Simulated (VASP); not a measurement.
Input of a VASP 6.6.1 run:

INCAR

```
ALGO = Normal ; EDIFF = 1E-6
ENCUT = 600 ; GGA = PE
GGA_COMPAT = F ; ISIF = 2
ISMEAR = 0 ; LASPH = T
LCHARG = F ; LREAL = F
LWAVE = F ; NBANDS = 20
NELM = 120 ; PREC = Accurate
SIGMA = 0.1
```

The input KPOINTS:

```
k-points
0
Gamma
  4 4 4
```

POSCAR

```
Mg7Se
1.0
    6.3327080894      0.0000000000      0.0000000000
    0.0000000000      6.3327080894      0.0000000000
    0.0000000000      0.0000000000      4.7058451969
Mg Se
7 1
Direct
    0.2623968073      0.2623968073      0.0829862808
    0.7376031927      0.7376031927      0.0829862808
    0.7376031927      0.2623968073      0.0829862808
    0.2623968073      0.7376031927      0.0829862808
    0.5000000000      0.0000000000      0.5920561849
    0.0000000000      0.5000000000      0.5920561849
    0.5000000000      0.5000000000      0.5873603628
    0.0000000000      0.0000000000      0.7911013941
```

Potentials or basis: VASP PAW PBE potentials, release 64 (Mg, Se).

Command:

```console
$ cat potpaw_PBE.64/Mg/POTCAR potpaw_PBE.64/Se/POTCAR > POTCAR
$ mpirun -np 1 vasp_std > vasp.out
```

Problem. What does it give for the band gap on the k mesh?

Solution. Zero (bands 10 and 11 overlap by 2.01 eV).

Problem. Predict the largest force.

Solution. 0.117 eV/Å.

Problem. What does it give for the pressure?

Solution. -0.1 GPa.

Stress tensor (GPa, compression positive):
```
 0.40  0.00  0.00
 0.00  0.40  0.00
 0.00  0.00 -1.08
```

Cost: the PBE single point behind this (8 atoms in its input) needed 96 s of wall time on one MPI rank of Intel Xeon (Emerald Rapids). The host was shared with other jobs.
